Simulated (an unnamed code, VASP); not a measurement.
## NbSi in VASP and in the unnamed code

```
Nb Si
1.0
    -0.03860    2.55435    2.55435
     2.55435   -0.03860    2.55435
     2.55435    2.55435   -0.03860
Nb Si
1 1
Direct
  0.00000 0.00000 0.00000
  0.50000 0.50000 0.50000
```

Change from the starting cell: equal xy, yz and zx shear strains of -1.5 %.

Alike in both runs: task single point; functional PBE; k mesh 14 × 14 × 14; occupations fermi-dirac, width 0.05 eV; no spin polarisation.

|  | VASP | unnamed code |
| --- | --- | --- |
| version | VASP 6.6.1 | unnamed code |
| potentials or method | VASP PAW PBE potentials, release 64 (Nb_sv, Si), cutoff 520 eV | all-electron LAPW, scalar-relativistic |

```tsv
	VASP	unnamed code	unnamed code less VASP
pressure (GPa)	-0.1	0.0	+0.15
traceless stress, the component that is largest in VASP (GPa)	0.45	0.45	+0.001
```

The unnamed code ran all-electron here, and VASP with PAW potentials.
